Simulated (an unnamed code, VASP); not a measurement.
# Cu4Sn3 in VASP and in the unnamed code

```xyz
14
Lattice="6.4320 -3.7015 0.0000 6.4320 3.7015 0.0000 0.0000 0.0000 5.3064" Properties=species:S:1:pos:R:3 pbc="T T T"
Cu    0.0000    0.0000    2.6532
Cu    0.0000    0.0000    0.0000
Cu    4.4655    0.0000    0.0000
Cu    4.4655    0.0000    2.6532
Cu    6.4320   -1.3662    1.3266
Cu    6.4320    1.3662    3.9798
Cu    8.3984    0.0000    2.6532
Cu    8.3984    0.0000    0.0000
Sn    2.3672    1.1016    1.3266
Sn   10.4967    1.1016    1.3266
Sn    6.4320    1.4010    1.3266
Sn   10.4967   -1.1016    3.9798
Sn    2.3672   -1.1016    3.9798
Sn    6.4320   -1.4010    3.9798
```

Alike in both runs: functional PBE; k mesh 6 × 6 × 6; occupations gaussian, width 0.1 eV; no spin polarisation.

The unnamed code relaxed the structure, and its values are those at the end. VASP's run is a single point on that final structure, the one shown.

|  | VASP | unnamed code |
| --- | --- | --- |
| version | VASP 6.6.1 | unnamed code |
| potentials or method | VASP PAW PBE potentials, release 64 (Cu, Sn_d) | scalar-relativistic, plane waves, PAW |
| plane-wave cutoff (eV) | 520 | 420 |
| valence electrons in the cell | 172 | 236 |

|  | VASP | unnamed code | unnamed code less VASP |
| --- | --- | --- | --- |
| gap on the k mesh at the Fermi level (eV) | none | none | - |
| pressure (GPa) | 0.2 | 0.0 | -0.17 |
| rms of the force components (eV/Å) | 0.004 | 0.003 | -0.0014 |

A gap of «none» marks a metal or a gap that the smearing closes. VASP's potentials hold 172 valence electrons a cell and the unnamed code's 236, so a difference there can come from the potentials and not from the codes.

Cost of the runs:

|  | VASP | unnamed code |
| --- | --- | --- |
| wall time | not given | 6.7 min |
| run on | 4 cores (one MPI rank each) | 1 thread |
| processor | virtual AMD Turin | Intel Xeon 6975P-C (Granite Rapids) |
| launch command | `mpirun -np 4 vasp_std > vasp.out` | `dft run input.yaml --threads 1 --pin off --max-ram 2560MiB --backend cpu --events-out ev --progress --plain --runs-dir out` |

Each time is that of a single run on a host shared with other jobs, which can slow it. The unnamed code's time covers its whole relaxation, of 5 steps. The unnamed code was a development build.
